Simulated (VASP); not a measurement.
# Cu (Fm-3m) in VASP: further runs

The runs below take Cu through single point, with LDA.

Everything below comes from runs of VASP 6.6.1. Logs are shortened: lines on timing, memory, paths and dates and some standing lists are left out, and cuts for length are marked.

### Step 1. The cell of the first run

The structure is cubic, space group Fm-3m (No. 225). Conventional cell: a = 3.447 Å, b = 3.447 Å, c = 3.447 Å, α = 90.00°, β = 90.00°, γ = 90.00°. Cu (site symmetry m-3m) has 12 Cu at 2.44 Å within 3.2 Å.

### Step 2. Single point, LDA (10.24 Å³/atom)

File INCAR:

```
PREC = Accurate ; ENCUT = 600
EDIFF = 1E-6 ; ISMEAR = -1
SIGMA = 0.05 ; LREAL = False
LASPH = True ; NELM = 120
ALGO = Normal ; ISIF = 2
LWAVE = False ; LCHARG = False
NBANDS = 12 ; GGA_COMPAT = False
```

File KPOINTS:

```
Automatic mesh
0
Gamma
  18 18 18
```

File POSCAR:

```
Cu
1.0
    0.0000000000      1.7234122172      1.7234122172
    1.7234122172      0.0000000000      1.7234122172
    1.7234122172      1.7234122172      0.0000000000
Cu
1
Direct
    0.0000000000      0.0000000000      0.0000000000
```

Potentials or basis: VASP PAW LDA potentials, release 64 (Cu).

Launch:

```
$ cat potpaw_LDA.64/Cu/POTCAR > POTCAR
$ mpirun -np 1 vasp_std > vasp.out
```

OUTCAR:

```text
PREC = Accurate
   ENCUT = 600
   EDIFF = 1E-6
   ISMEAR = -1
   LREAL = False
   LASPH = True
   NELM = 120
   ISIF = 2

 ion  position               nearest neighbor table
   1  0.000  0.000  0.000-

  LATTYP: Found a face centered cubic cell.
 ALAT       =     3.4468244344

  Lattice vectors:

 A1 = (   0.0000000000,   1.7234122172,   1.7234122172)
 A2 = (   1.7234122172,   0.0000000000,   1.7234122172)
 A3 = (   1.7234122172,   1.7234122172,   0.0000000000)

Analysis of symmetry for initial positions (statically):
=====================================================================
 Subroutine PRICEL returns:
 Original cell was already a primitive cell.

 Routine SETGRP: Setting up the symmetry group for a
 face centered cubic supercell.

 Subroutine GETGRP returns: Found 48 space group operations
 (whereof 48 operations were pure point group operations)
 out of a pool of 48 trial point group operations.

The static configuration has the point symmetry O_h .

Analysis of symmetry for dynamics (positions and initial velocities):
=====================================================================
 Subroutine PRICEL returns:
 Original cell was already a primitive cell.

 Routine SETGRP: Setting up the symmetry group for a
 face centered cubic supercell.

 Subroutine GETGRP returns: Found 48 space group operations
 (whereof 48 operations were pure point group operations)
 out of a pool of 48 trial point group operations.

The dynamic configuration has the point symmetry O_h .

 Subroutine INISYM returns: Found 48 space group operations
 (whereof 48 operations are pure point group operations),
 and found     1 'primitive' translations

----------------------------------------------------------------------------------------

                                     Primitive cell

  volume of cell :      10.2376

  direct lattice vectors                    reciprocal lattice vectors
     0.000000000  1.723412217  1.723412217    -0.290122116  0.290122116  0.290122116
     1.723412217  0.000000000  1.723412217     0.290122116 -0.290122116  0.290122116
     1.723412217  1.723412217  0.000000000     0.290122116  0.290122116 -0.290122116

  length of vectors
     2.437272931  2.437272931  2.437272931     0.502506246  0.502506246  0.502506246

  position of ions in fractional coordinates (direct lattice)
     0.000000000  0.000000000  0.000000000

  ion indices of the primitive-cell ions
   primitive index   ion index
                 1           1

----------------------------------------------------------------------------------------

 KPOINTS: Automatic mesh

Automatic generation of k-mesh.
 Grid dimensions read from file:
 generate k-points for:   18   18   18

 Generating k-lattice:

  Cartesian coordinates                     Fractional coordinates (reciprocal lattice)
    -0.016117895  0.016117895  0.016117895     0.055555556  0.000000000  0.000000000
     0.016117895 -0.016117895  0.016117895     0.000000000  0.055555556  0.000000000
     0.016117895  0.016117895 -0.016117895     0.000000000  0.000000000  0.055555556

  Length of vectors
     0.027917014  0.027917014  0.027917014

  Shift w.r.t. Gamma in fractional coordinates (k-lattice)
     0.000000000  0.000000000  0.000000000

 Subroutine IBZKPT returns following result:
 ===========================================

 Found    195 irreducible k-points:

 Following reciprocal coordinates:
            Coordinates               Weight
  0.000000  0.000000  0.000000      1.000000
  0.055556  0.000000  0.000000      8.000000
  0.111111  0.000000  0.000000      8.000000
  0.166667  0.000000  0.000000      8.000000
  0.222222  0.000000  0.000000      8.000000
  0.277778  0.000000  0.000000      8.000000
[... 16 lines left out ...]
 -0.277778  0.055556  0.000000     24.000000
 -0.222222  0.055556  0.000000     24.000000
 [... further k-points ...]
   k-points           NKPTS =    195   k-points in BZ     NKDIM =    195   number of bands    NBANDS=     12
   number of dos      NEDOS =    301   number of ions     NIONS =      1
   total plane-waves  NPLWV =   8000
   dimension x,y,z NGX =    20 NGY =   20 NGZ =   20
   dimension x,y,z NGXF=    40 NGYF=   40 NGZF=   40
   ions per type =               1
   NGX,Y,Z   is equivalent  to a cutoff of  13.64, 13.64, 13.64 a.u.
   NGXF,Y,Z  is equivalent  to a cutoff of  27.28, 27.28, 27.28 a.u.
 SYSTEM =  unknown system
   PREC   = accura    normal or accurate (medium, high low for compatibility)
   ISTART =      0    job   : 0-new  1-cont  2-samecut
   ICHARG =      2    charge: 1-file 2-atom 10-const
   ISPIN  =      1    spin polarized calculation?
   LNONCOLLINEAR =      F non collinear calculations
   LSORBIT =      F    spin-orbit coupling
   LASPH  =      T    aspherical Exc in radial PAW
   ENCUT  =  600.0 eV  44.10 Ry    6.64 a.u.   4.87  4.87  4.87*2*pi/ulx,y,z
   NELM   =    120;   NELMIN=  2; NELMDL= -5     # of ELM steps
   EDIFF  = 0.1E-05   stopping-criterion for ELM
   LREAL  =      F    real-space projection
   EDIFFG = 0.1E-04   stopping-criterion for IOM
   NSW    =      0    number of steps for IOM
   IBRION =     -1    ionic relax: 0-MD 1-quasi-New 2-CG
   NFREE  =      0    steps in history (QN), initial steepest desc. (CG)
   ISIF   =      2    stress and relaxation
   ISYM   =      2    0-nonsym 1-usesym 2-fastsym
   POTIM  = 0.5000    time-step for ionic-motion
   TEBEG  =    0.0;   TEEND  =   0.0 temperature during run
   PSTRESS=    0.0 pullay stress
   NELECT =      11.0000    total number of electrons
   NUPDOWN=      -1.0000    fix difference up-down
   EMIN   =  10.00;   EMAX   =-10.00  energy-range for DOS
   EFERMI =   0.00;   METHOD = LEGACY
   ISMEAR =    -1;   SIGMA  =   0.05  broadening in eV -4-tet -1-fermi 0-gaus
   EFERMI_NEDOS =   21; number of points for ismear=-14 and -15
   IALGO  =     38    algorithm
   IMIX   =      4    mixing-type and parameters
     AMIX     =   0.40;   BMIX     =  1.00
     AMIX_MAG =   1.60;   BMIX_MAG =  1.00
  volume/ion in A,a.u.               =      10.24        69.09
  Fermi-wavevector in a.u.,A,eV,Ry     =   1.676769  3.168634 38.253517  2.811554
  Thomas-Fermi vector in A             =   2.761153
   LORBIT       =      0    0 simple, 1 ext, 2 COOP (PROOUT), +10 PAW based schemes
   GGA     = CA    functional components
   LHFCALC =     F    Hartree Fock is set to
   AEXX    =    0.0000 exact exchange contribution
   IVDW    =     0    specifies the selected vdW correction
   LEPSILON=     F    determine dielectric tensor
   LRPA    =     F    only Hartree local field effects (RPA)
 non-spin polarized calculation
  energy-cutoff  :      600.00
  volume of cell :       10.24
 maximum number of plane-waves:       350
   NGX =  9   NGY =  9   NGZ =  9

 number of electron      10.9999995 magnetization

 Free energy of the ion-electron system (eV)
  ---------------------------------------------------
  ext. energy  EPLUGINS =         0.00000000
  ---------------------------------------------------
  free energy    TOTEN  =        -4.67858066 eV

  energy without entropy =       -4.67591390  energy(sigma->0) =       -4.67724728

 E-fermi :   9.2523     XC(G=0): -13.9595

 val. band max:        9.1995818081   @ k =  -0.4444   0.1111   0.0556
 cond. band min:       9.2700200429   @ k =   0.5000   0.3333   0.1667
 fundamental gap:      0.0704382348
 Fermi energy:         9.2522524457

 k-point     1 :       0.0000    0.0000    0.0000
  band No.  band energies     occupation
      1      -1.2178      2.00000
      2       5.7213      2.00000
      3       5.7213      2.00000
      4       5.7213      2.00000
      5       6.7662      2.00000
      6       6.7662      2.00000
      7      33.0649      0.00000
      8      36.7017      0.00000
      9      36.7017      0.00000
     10      36.7017      0.00000
     11      39.4283      0.00000
     12      39.4283      0.00000

 k-point     2 :       0.0556    0.0000    0.0000
  band No.  band energies     occupation
      1      -1.0930      2.00000
      2       5.6907      2.00000
      3       5.7480      2.00000
      4       5.7480      2.00000
      5       6.7551      2.00000
      6       6.7551      2.00000
      7      32.5754      0.00000
      8      35.1125      0.00000
      9      36.3440      0.00000
     10      36.3440      0.00000
     11      39.9407      0.00000
     12      39.9407      0.00000

 k-point     3 :       0.1111    0.0000    0.0000
  band No.  band energies     occupation
      1      -0.7235      2.00000
      2       5.6074      2.00000
      3       5.8173      2.00000
      4       5.8173      2.00000
      5       6.7321      2.00000
      6       6.7321      2.00000
      7      30.3904      0.00000
      8      34.1288      0.00000
      9      35.6751      0.00000
     10      35.6751      0.00000
     11      40.9884      0.00000
     12      40.9900      0.00000

 k-point     4 :       0.1667    0.0000    0.0000
  band No.  band energies     occupation
      1      -0.1262      2.00000
      2       5.4982      2.00000
      3       5.8942      2.00000
      4       5.8942      2.00000
      5       6.7303      2.00000
      6       6.7303      2.00000
      7      27.4215      0.00000
      8      33.7756      0.00000
      9      35.0310      0.00000
     10      35.0310      0.00000
     11      41.1702      0.00000
     12      41.6422      0.00000

 k-point     5 :       0.2222    0.0000    0.0000
  band No.  band energies     occupation
      1       0.6618      2.00000
      2       5.4106      2.00000
      3       5.9268      2.00000
      4       5.9268      2.00000
      5       6.7972      2.00000
      6       6.7972      2.00000
      7      24.4232      0.00000
      8      33.3736      0.00000
      9      34.4956      0.00000
     10      34.4956      0.00000
     11      40.8119      0.00000
     12      40.8119      0.00000

 k-point     6 :       0.2778    0.0000    0.0000
  band No.  band energies     occupation
      1       1.5606      2.00000
      2       5.4284      2.00000
      3       5.8937      2.00000
      4       5.8937      2.00000
      5       6.9455      2.00000
      6       6.9455      2.00000
      7      21.5480      0.00000
      8      32.8678      0.00000
      9      34.0844      0.00000
     10      34.0844      0.00000
     11      39.4737      0.00000
     12      39.4737      0.00000

 k-point     7 :       0.3333    0.0000    0.0000
  band No.  band energies     occupation
      1       2.4037      2.00000
      2       5.7033      2.00000
      3       5.8235      2.00000
      4       5.8235      2.00000
      5       7.1334      2.00000
      6       7.1334      2.00000
      7      18.8673      0.00000
      8      32.3463      0.00000
      9      33.7942      0.00000
     10      33.7942      0.00000
     11      38.2543      0.00000
     12      38.2543      0.00000

 k-point     8 :       0.3889    0.0000    0.0000
  band No.  band energies     occupation
      1       2.9681      2.00000
      2       5.7514      2.00000
      3       5.7514      2.00000
      4       6.3961      2.00000
      5       7.3084      2.00000
      6       7.3084      2.00000
      7      16.4748      0.00000
      8      31.9070      0.00000
      9      33.6133      0.00000
     10      33.6133      0.00000
     11      37.3054      0.00000
     12      37.3054      0.00000
[... 166 lines left out ...]
 k-point    20 :      -0.4444    0.0556    0.0000
  band No.  band energies     occupation
      1       3.3247      2.00000
      2       5.6445      2.00000
      3       5.7297      2.00000
      4       6.8545      2.00000
      5       7.4192      2.00000
      6       8.3417      2.00000
      7      14.1944      0.00000
      8      30.5451      0.00000
      9      32.5687      0.00000
     10      33.1287      0.00000
     11      37.1455      0.00000
     12      38.0990      0.00000

 k-point    21 :      -0.3889    0.0556    0.0000
  band No.  band energies     occupation
      1       3.1575      2.00000
      2       5.6944      2.00000
      3       5.7666      2.00000
      4       6.3910      2.00000
      5       7.2816      2.00000
      6       7.8079      2.00000
      7      15.8340      0.00000
      8      30.4178      0.00000
      9      32.7894      0.00000
     10      34.0122      0.00000
     11      36.8998      0.00000
     12      38.5422      0.00000

 k-point    22 :      -0.3333    0.0556    0.0000
  band No.  band energies     occupation
      1       2.7167      2.00000
      2       5.7569      2.00000
      3       5.7727      2.00000
      4       5.8328      2.00000
      5       7.0878      2.00000
      6       7.4603      2.00000
      7      18.1074      0.00000
      8      30.4370      0.00000
      9      33.2750      0.00000
     10      35.0321      0.00000
     11      36.9596      0.00000
     12      39.0273      0.00000

 k-point    23 :      -0.2778    0.0556    0.0000
  band No.  band energies     occupation
      1       1.9527      2.00000
      2       5.4138      2.00000
      3       5.8549      2.00000
      4       5.9110      2.00000
      5       6.8753      2.00000
      6       7.2101      2.00000
      7      20.7112      0.00000
      8      30.6162      0.00000
      9      33.9372      0.00000
     10      35.8792      0.00000
     11      37.5951      0.00000
     12      39.3804      0.00000

 k-point    24 :      -0.2222    0.0556    0.0000
  band No.  band energies     occupation
      1       1.0544      2.00000
      2       5.3510      2.00000
      3       5.9175      2.00000
      4       5.9661      2.00000
      5       6.6983      2.00000
      6       7.0060      2.00000
      7      23.5310      0.00000
      8      30.9507      0.00000
      9      34.6451      0.00000
     10      36.3778      0.00000
     11      38.9093      0.00000
     12      39.4781      0.00000

 [... further k-points ...]
[... 5 lines left out ...]
  --------------------------------------------------------------------------------------
  -------------------------------------------------------------------------------------
  Total        0.9274496      0.9274496      0.9274496     -0.0000000      0.0000000     -0.0000000
  in kB      145.1454458    145.1454458    145.1454458     -0.0000000      0.0000000     -0.0000000
  external PRESSURE =     145.1454458 kB  Pullay stress =       0.0000000 kB

 VOLUME and BASIS-vectors are now :
 -----------------------------------------------------------------------------
  energy-cutoff  :      600.00
  volume of cell :       10.24
      direct lattice vectors                 reciprocal lattice vectors
     0.000000000  1.723412217  1.723412217    -0.290122116  0.290122116  0.290122116
     1.723412217  0.000000000  1.723412217     0.290122116 -0.290122116  0.290122116
     1.723412217  1.723412217  0.000000000     0.290122116  0.290122116 -0.290122116

 POSITION                                       TOTAL-FORCE (eV/Angst)
 -----------------------------------------------------------------------------------
      0.00000      0.00000      0.00000         0.000000     -0.000000      0.000000
 -----------------------------------------------------------------------------------
    total drift:                                0.000000     -0.000000      0.000000

  FREE ENERGIE OF THE ION-ELECTRON SYSTEM (eV)
  ---------------------------------------------------
  free  energy   TOTEN  =        -4.6785806630 eV

  energy  without entropy=       -4.6759139008  energy(sigma->0) =       -4.67724728
```

It took 24 s on 1 thread of Intel Xeon 8481C, shared host; peak memory 0.14 GiB.

What came out:

```yaml
Free_energy: -4.6786 eV
Pressure: 14.5 GPa
Band_gap_on_the_k_mesh: zero (an odd number of electrons rules out a gap without spin polarisation)
```

Caveat: the cell stands under pressure.

### Step 3. Single point, LDA (10.89 Å³/atom)

This run uses another cell than the first one, of 10.89 Å³/atom.

File INCAR:

```
SYSTEM = Cu
ALGO = Normal ; EDIFF = 1E-6
ENCUT = 600 ; GGA_COMPAT = .False.
ISIF = 2 ; ISMEAR = -1
LASPH = .True. ; LCHARG = .True.
LELF = .True. ; LREAL = .False.
LVHAR = .True. ; LWAVE = .False.
NBANDS = 12 ; NELM = 120
PREC = Accurate ; SIGMA = 0.05
```

File KPOINTS:

```
k-points
0
Gamma
  18 18 18
  0 0 0
```

File POSCAR:

```
Cu
1.0
    0.0000000000      1.7593269258      1.7593269258
    1.7593269258      0.0000000000      1.7593269258
    1.7593269258      1.7593269258      0.0000000000
Cu
1
Direct
    0.0000000000      0.0000000000      0.0000000000
```

Potentials or basis: VASP PAW LDA potentials, release 64 (Cu).

Launch:

```
$ cat potpaw_LDA.64/Cu/POTCAR > POTCAR
$ mpirun -np 1 vasp_std > vasp.out
```

Run time: 16 s. Hardware: 1 thread of Intel Xeon 8481C, shared host; peak memory 0.14 GiB.

It converged, with:

```
Free energy            : -4.7086 eV
Pressure               : 0.9 GPa
Band gap on the k mesh : zero (an odd number of electrons rules out a gap without spin polarisation)
```

Levels at points of the mesh, in eV from the Fermi level:
```
           k point  band 4  band 5  band 6  band 7  band 8  band 9
(0.00, 0.00, 0.00)   -3.30   -2.35   -2.35   23.35   26.46   26.46
(0.50, 0.00, 0.00)   -1.71   -1.71   -1.19    4.18   21.83   23.23
(0.50, 0.50, 0.00)   -1.55   -1.55    1.45    7.73   13.67   13.67
```

The gap in the log of VASP goes by the Fermi energy; the results here count the filled bands.